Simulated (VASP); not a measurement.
# RbIn3Cl4 (P-6m2) in VASP: single point with PBE

Aim: the single point of RbIn3Cl4 with PBE.

Everything below comes from runs of VASP 6.6.1. Logs are shortened: lines on timing, memory, paths and dates and some standing lists are left out, and cuts for length are marked.

### 1 The cell of the first run

It takes space group P-6m2 (No. 187, hexagonal). Conventional cell: a = 4.516 Å, b = 4.516 Å, c = 15.633 Å, α = 90.00°, β = 90.00°, γ = 120.00°. Rb (site symmetry -6m2) has 6 Cl at 3.31 Å within 4.3 Å. In (site symmetry -6m2) has 6 Cl at 3.24 Å within 4.3 Å. In (site symmetry 3m) has 6 Cl at 3.23 to 3.26 Å within 4.3 Å. Cl (site symmetry 3m) has 3 In at 3.26 Å and 3 Rb at 3.31 Å and 2 Cl at 3.87 to 4.07 Å within 4.3 Å. Cl (site symmetry 3m) has 6 In at 3.23 to 3.24 Å and 2 Cl at 3.83 to 3.87 Å within 4.3 Å.

The cell was generated, and may not be a known phase.

### 2 Single point, PBE

INCAR reads:

```
PREC = Accurate
ENCUT = 500
EDIFF = 1E-6
ISMEAR = 0
SIGMA = 0.15
LREAL = F
LASPH = T
NELM = 120
ALGO = Normal
ISIF = 2
LWAVE = F
LCHARG = F
GGA = PE
NBANDS = 48
GGA_COMPAT = F
```

KPOINTS reads:

```
regular mesh
0
Gamma
  3 3 1
```

POSCAR reads:

```
RbIn3Cl4
1.0
    4.5161320431      0.0000000000      0.0000000000
   -2.2580660216      3.9110850762      0.0000000000
    0.0000000000      0.0000000000     15.6325576044
Rb In Cl
1 3 4
Direct
    0.0000000000      0.0000000000      0.0000000000
    0.0000000000      0.0000000000      0.5000000000
    0.6666666667      0.3333333333      0.2549924137
    0.6666666667      0.3333333333      0.7450075863
    0.3333333333      0.6666666667      0.1301148903
    0.3333333333      0.6666666667      0.6225213010
    0.3333333333      0.6666666667      0.3774786990
    0.3333333333      0.6666666667      0.8698851097
```

Potentials or basis: VASP PAW PBE potentials, release 64 (Rb_sv, In_d, Cl).

The run is started by

```
cat potpaw_PBE.64/Rb_sv/POTCAR potpaw_PBE.64/In_d/POTCAR potpaw_PBE.64/Cl/POTCAR > POTCAR
mpirun -np 1 vasp_std > vasp.out
```

OUTCAR:

```text
PREC = Accurate
   ENCUT = 500
   EDIFF = 1E-6
   ISMEAR = 0
   LREAL = F
   LASPH = T
   NELM = 120
   ISIF = 2
   GGA = PE

 ion  position               nearest neighbor table
   1  0.000  0.000  0.000-   5 3.31   8 3.31   5 3.31   8 3.31   5 3.31   8 3.31   3 4.76   4 4.76
                             3 4.76   4 4.76   3 4.76   4 4.76
   2  0.000  0.000  0.500-   6 3.24   7 3.24   6 3.24   7 3.24   6 3.24   7 3.24
   3  0.667  0.333  0.255-   7 3.23   7 3.23   7 3.23   5 3.26   5 3.26   5 3.26   1 4.76   1 4.76
                             1 4.76
   4  0.667  0.333  0.745-   6 3.23   6 3.23   6 3.23   8 3.26   8 3.26   8 3.26   1 4.76   1 4.76
                             1 4.76
   5  0.333  0.667  0.130-   3 3.26   3 3.26   3 3.26   1 3.31   1 3.31   1 3.31
   6  0.333  0.667  0.623-   4 3.23   4 3.23   4 3.23   2 3.24   2 3.24   2 3.24
   7  0.333  0.667  0.377-   3 3.23   3 3.23   3 3.23   2 3.24   2 3.24   2 3.24
   8  0.333  0.667  0.870-   4 3.26   4 3.26   4 3.26   1 3.31   1 3.31   1 3.31

  LATTYP: Found a hexagonal cell.
 ALAT       =     4.5161320431
 C/A-ratio  =     3.4614925904

  Lattice vectors:

 A1 = (   4.5161320431,   0.0000000000,   0.0000000000)
 A2 = (  -2.2580660216,   3.9110850762,   0.0000000000)
 A3 = (   0.0000000000,   0.0000000000,  15.6325576044)

Analysis of symmetry for initial positions (statically):
=====================================================================
 Subroutine PRICEL returns:
 Original cell was already a primitive cell.

 Routine SETGRP: Setting up the symmetry group for a
 hexagonal supercell.

 Subroutine GETGRP returns: Found 12 space group operations
 (whereof 12 operations were pure point group operations)
 out of a pool of 24 trial point group operations.

The static configuration has the point symmetry D_3h.

Analysis of symmetry for dynamics (positions and initial velocities):
=====================================================================
 Subroutine PRICEL returns:
 Original cell was already a primitive cell.

 Routine SETGRP: Setting up the symmetry group for a
 hexagonal supercell.

 Subroutine GETGRP returns: Found 12 space group operations
 (whereof 12 operations were pure point group operations)
 out of a pool of 24 trial point group operations.

The dynamic configuration has the point symmetry D_3h.

[... 90 lines left out ...]
   EDIFFG = 0.1E-04   stopping-criterion for IOM
   NSW    =      0    number of steps for IOM
   IBRION =     -1    ionic relax: 0-MD 1-quasi-New 2-CG
   NFREE  =      0    steps in history (QN), initial steepest desc. (CG)
   ISIF   =      2    stress and relaxation
   ISYM   =      2    0-nonsym 1-usesym 2-fastsym
   POTIM  = 0.5000    time-step for ionic-motion
   TEBEG  =    0.0;   TEEND  =   0.0 temperature during run
   PSTRESS=    0.0 pullay stress
   NELECT =      76.0000    total number of electrons
   NUPDOWN=      -1.0000    fix difference up-down
   EMIN   =  10.00;   EMAX   =-10.00  energy-range for DOS
   EFERMI =   0.00;   METHOD = LEGACY
   ISMEAR =     0;   SIGMA  =   0.15  broadening in eV -4-tet -1-fermi 0-gaus
   EFERMI_NEDOS =   21; number of points for ismear=-14 and -15
   IALGO  =     38    algorithm
   IMIX   =      4    mixing-type and parameters
     AMIX     =   0.40;   BMIX     =  1.00
     AMIX_MAG =   1.60;   BMIX_MAG =  1.00
  volume/ion in A,a.u.               =      34.51       232.92
  Fermi-wavevector in a.u.,A,eV,Ry     =   1.064914  2.012397 15.429589  1.134043
  Thomas-Fermi vector in A             =   2.200449
   LORBIT       =      0    0 simple, 1 ext, 2 COOP (PROOUT), +10 PAW based schemes
   GGA     = PE    functional components
   LHFCALC =     F    Hartree Fock is set to
   AEXX    =    0.0000 exact exchange contribution
   IVDW    =     0    specifies the selected vdW correction
   LEPSILON=     F    determine dielectric tensor
   LRPA    =     F    only Hartree local field effects (RPA)
 non-spin polarized calculation
 Gauss-broadening in eV      SIGMA  =   0.15
  energy-cutoff  :      500.00
  volume of cell :      276.12
 maximum number of plane-waves:      7038
 NGX is ok and might be reduce to    36

 number of electron      75.9999977 magnetization

 Free energy of the ion-electron system (eV)
  ---------------------------------------------------
  ext. energy  EPLUGINS =         0.00000000
  ---------------------------------------------------
  free energy    TOTEN  =       -24.53251880 eV

  energy without entropy =      -24.53251880  energy(sigma->0) =      -24.53251880

 E-fermi :   1.7038     XC(G=0):  -7.7910

 val. band max:        1.0129389778   @ k =   0.0000   0.0000   0.0000
 cond. band min:       3.8228152855   @ k =   0.0000   0.0000   0.0000
 fundamental gap:      2.8098763077
 Fermi energy:         1.7037808957

 k-point     1 :       0.0000    0.0000    0.0000
  band No.  band energies     occupation
      1     -24.4843      2.00000
      2     -12.7764      2.00000
      3     -12.6849      2.00000
      4     -12.5328      2.00000
      5     -12.5191      2.00000
      6     -11.9925      2.00000
[... 142 lines left out ...]
     47       6.5277      0.00000
     48       7.0508      0.00000

------------------------ aborting loop because EDIFF is reached ----------------------------------------

  FORCE on cell =-STRESS in cart. coord.  units (eV):
  Direction    XX          YY          ZZ          XY          YZ          ZX
  --------------------------------------------------------------------------------------
  -------------------------------------------------------------------------------------
  Total       -0.3137043     -0.3137043      0.5349984      0.0000000      0.0000000      0.0000000
  in kB       -1.8202757     -1.8202757      3.1043388      0.0000000      0.0000000      0.0000000
  external PRESSURE =      -0.1787375 kB  Pullay stress =       0.0000000 kB

 VOLUME and BASIS-vectors are now :
 -----------------------------------------------------------------------------
  energy-cutoff  :      500.00
  volume of cell :      276.12
      direct lattice vectors                 reciprocal lattice vectors
     4.516132043  0.000000000  0.000000000     0.221428424  0.127841760  0.000000000
    -2.258066022  3.911085076  0.000000000     0.000000000  0.255683520  0.000000000
     0.000000000  0.000000000 15.632557604     0.000000000  0.000000000  0.063969059

 POSITION                                       TOTAL-FORCE (eV/Angst)
 -----------------------------------------------------------------------------------
      0.00000      0.00000      0.00000         0.000000      0.000000      0.000000
      0.00000      0.00000      7.81628         0.000000      0.000000      0.000000
      2.25807      1.30370      3.98618         0.000000      0.000000     -0.011297
      2.25807      1.30370     11.64637         0.000000      0.000000      0.011297
     -0.00000      2.60739      2.03403        -0.000000      0.000000     -0.011604
     -0.00000      2.60739      9.73160        -0.000000     -0.000000      0.001737
     -0.00000      2.60739      5.90096        -0.000000     -0.000000     -0.001737
     -0.00000      2.60739     13.59853        -0.000000      0.000000      0.011604
 -----------------------------------------------------------------------------------
    total drift:                                0.000001     -0.000000      0.000000

  FREE ENERGIE OF THE ION-ELECTRON SYSTEM (eV)
  ---------------------------------------------------
  free  energy   TOTEN  =       -24.5325187976 eV

  energy  without entropy=      -24.5325187976  energy(sigma->0) =      -24.53251880
```

OSZICAR:

```text
N       E                     dE             d eps       ncg     rms          rms(c)
DAV:   1     0.773567744213E+03    0.77357E+03   -0.32280E+04   288   0.156E+03
DAV:   2     0.117443431955E+03   -0.65612E+03   -0.62944E+03   296   0.402E+02
DAV:   3    -0.157061123123E+02   -0.13315E+03   -0.12894E+03   352   0.184E+02
DAV:   4    -0.257759505775E+02   -0.10070E+02   -0.99687E+01   384   0.507E+01
DAV:   5    -0.262436098164E+02   -0.46766E+00   -0.46732E+00   472   0.104E+01    0.701E+00
DAV:   6    -0.246046453518E+02    0.16390E+01   -0.29750E+00   416   0.709E+00    0.480E+00
DAV:   7    -0.245103898173E+02    0.94256E-01   -0.91742E-01   320   0.333E+00    0.263E+00
DAV:   8    -0.245193110811E+02   -0.89213E-02   -0.85989E-02   440   0.139E+00    0.153E+00
DAV:   9    -0.245278804983E+02   -0.85694E-02   -0.26611E-02   320   0.101E+00    0.222E-01
DAV:  10    -0.245299812322E+02   -0.21007E-02   -0.43343E-03   384   0.313E-01    0.190E-01
DAV:  11    -0.245322461340E+02   -0.22649E-02   -0.16997E-03   304   0.250E-01    0.391E-02
DAV:  12    -0.245324673427E+02   -0.22121E-03   -0.31718E-04   352   0.940E-02    0.208E-02
DAV:  13    -0.245324987949E+02   -0.31452E-04   -0.45500E-05   384   0.283E-02    0.232E-02
DAV:  14    -0.245325115438E+02   -0.12749E-04   -0.10607E-05   280   0.166E-02    0.110E-02
DAV:  15    -0.245325183357E+02   -0.67920E-05   -0.73864E-06   256   0.140E-02    0.348E-03
DAV:  16    -0.245325187976E+02   -0.46186E-06   -0.12469E-06   272   0.710E-03
   1 F= -.24532519E+02 E0= -.24532519E+02  d E =-.120310E-10
```

stdout:

```text
POSCAR found type information on POSCAR RbInCl
 POSCAR found :  3 types and       8 ions
 scaLAPACK will be used
 LDA part: xc-table for (Slater+PW92), standard interpolation
 POSCAR, INCAR and KPOINTS ok, starting setup
 FFT: planning ... GRIDC
 FFT: planning ... GRID_SOFT
 FFT: planning ... GRID
 WAVECAR not read
 entering main loop
```

Wall time 46 s (1 thread of Intel Xeon (Emerald Rapids), shared host); peak memory 0.41 GiB.

What came out:

* Free energy: -24.5325 eV
* Pressure: 0.0 GPa
* Largest force: 0.012 eV/Å
* Band gap on the k mesh: 2.81 eV

Forces on the atoms (eV/Å):
```
Rb   0.000  0.000  0.000
In   0.000  0.000  0.000
In   0.000  0.000 -0.011
In   0.000  0.000  0.011
Cl   0.000  0.000 -0.012
Cl   0.000  0.000  0.002
Cl   0.000  0.000 -0.002
Cl   0.000  0.000  0.012
```

Levels at points of the mesh, in eV from the valence-band top:
| k point | band 35 | band 36 | band 37 | band 38 | band 39 | band 40 | band 41 | band 42 |
| --- | --- | --- | --- | --- | --- | --- | --- | --- |
| (0.00, 0.00, 0.00) | -1.56 | -1.50 | -0.52 | 0.00 | 2.81 | 3.42 | 4.84 | 4.84 |

Caveat: the k points lie up to 0.54 Å⁻¹ apart; spin-orbit coupling is left out, which moves the levels of the heavy elements.
